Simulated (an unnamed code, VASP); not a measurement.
# TlCl in VASP and in the unnamed code

File POSCAR:

```
TlCl
1.0
    3.8388256287      0.0000000000      0.0000000000
    0.0000000000      3.8388256287      0.0000000000
    0.0000000000      0.0000000000      3.8388256287
Tl Cl
1 1
Direct
    0.0000000000      0.0000000000      0.0000000000
    0.5000000000      0.5000000000      0.5000000000
```

INCAR.step1

```
SYSTEM = TlCl
PREC = Accurate
ENCUT = 400
EDIFF = 1E-5
ISMEAR = 0
SIGMA = 0.01
LREAL = .False.
LASPH = .True.
NELM = 120
ALGO = Normal
ISIF = 2
LWAVE = .True.
NBANDS = 17
GGA = PE
GGA_COMPAT = .False.
```

The input INCAR.step2:

```
SYSTEM = TlCl
PREC = Accurate
ENCUT = 400
EDIFF = 1E-6
ISMEAR = 0
SIGMA = 0.01
LREAL = .False.
LASPH = .True.
NELM = 120
ALGO = Normal
ISIF = 2
LWAVE = .False.
LCHARG = .True.
GGA = PE
LHFCALC = .True.
AEXX = 0.25
PRECFOCK = Normal
LELF = .True.
LVHAR = .True.
NBANDS = 17
ISTART = 1
GGA_COMPAT = .False.
```

The input KPOINTS:

```
regular mesh
0
Gamma
  4 4 4
  0 0 0
```

Input for the unnamed code:

```yaml
crystal:
  lattice:
    - [3.8388256287, 0.0, 0.0]
    - [0.0, 3.8388256287, 0.0]
    - [0.0, 0.0, 3.8388256287]
  atoms:
    - { symbol: Tl, position: [0.0, 0.0, 0.0] }
    - { symbol: Cl, position: [0.5, 0.5, 0.5] }
kpoints:
  mp_grid: { grid: [4, 4, 4] }
  band_path:
    path:
      - [0.0, 0.0, 0.0]
      - [0.0, 0.5, 0.0]
      - [0.5, 0.5, 0.0]
      - [0.5, 0.5, 0.5]
      - [0.0, 0.0, 0.5]
    npoints: 1
hamiltonian:
  xc: pbe0
scf:
  occupations: { method: fixed }
  n_extra_bands: 4
output:
  forces: true
  stress: true
  eigenvalues: true
```

Alike in both runs: task single point; functional PBE0; k mesh 4 × 4 × 4; no spin polarisation.

```csv
,VASP,unnamed code
version,VASP 6.6.1,unnamed code
potentials or method,"VASP PAW PBE potentials, release 64 (Tl_d, Cl)","plane waves, PAW"
plane-wave cutoff (eV),400,420
occupations,"gaussian, width 0.01 eV",fixed
valence electrons in the cell,20,20
```

The unnamed code gave:

- gap on the k mesh at the Fermi level (eV): 3.50
- pressure (GPa): 0.8

Problem. What did VASP give for the same quantities?

Solution. gap on the k mesh at the Fermi level (eV): 3.54; pressure (GPa): 0.6.

The unnamed code's warnings: stress exchange threshold loose, stress scf threshold loose.

Neither program's run includes spin-orbit coupling.

Run times:

- unnamed code: 24 s of wall time on 2 threads of an Intel Xeon Platinum 8488C (Sapphire Rapids), started by `dft run input.yaml --threads 2 --pin off --max-ram 2211MiB --backend cpu --events-out ev --progress --plain --runs-dir out`.

Each time is that of a single run on a host shared with other jobs, which can slow it. A time includes anything else that the run computed. The unnamed code was a development build.
